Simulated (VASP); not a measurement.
Input of a VASP 6.6.1 run:

File INCAR:

```
PREC = Accurate
ENCUT = 500
EDIFF = 1E-7
ISMEAR = 0
SIGMA = 0.1
LREAL = False
LASPH = True
NELM = 120
ALGO = Normal
ISIF = 3
LWAVE = False
LCHARG = False
GGA = PE
IBRION = 2
NSW = 90
EDIFFG = -0.04
GGA_COMPAT = False
NELMIN = 4
```

The input KPOINTS:

```
regular mesh
0
Gamma
  6 6 6
```

The input POSCAR:

```
SnH2
1.0
    3.2745963896      0.0000000000      0.0000000000
    0.0000000000      3.2745963896      0.0000000000
    0.0000000000      0.0000000000      3.3376275678
Sn H
1 2
Direct
    0.5000000000      0.5000000000      0.5000000000
    0.0000000000      0.5000000000      0.0000000000
    0.5000000000      0.0000000000      0.0000000000
```

Potentials or basis: VASP PAW PBE potentials, release 64 (Sn_d, H).

The run is started by

```sh
$ cat potpaw_PBE.64/Sn_d/POTCAR potpaw_PBE.64/H/POTCAR > POTCAR
$ mpirun -np 1 vasp_std > vasp.out
```

Problem. What does it give for the relaxed cell?

Solution. a = 3.280 Å, b = 3.280 Å, c = 3.345 Å, α = 90.00°, β = 90.00°, γ = 90.00°.

Problem. Predict the band gap on the k mesh.

Solution. Zero (bands 8 and 9 overlap by 5.21 eV).

Problem. Estimate the relaxed volume.

Solution. 12.00 Å³/atom.

Stress tensor (GPa, compression positive):
```
0.28 0.00 0.00
0.00 0.28 0.00
0.00 0.00 0.09
```

Caveat: spin-orbit coupling is left out, which moves the levels of the heavy elements.

Time and hardware: the PBE cell relaxation behind this (3 atoms in its input) took 13 s on one MPI rank of Intel Xeon 8481C. The host was shared with other jobs, which can slow a run.
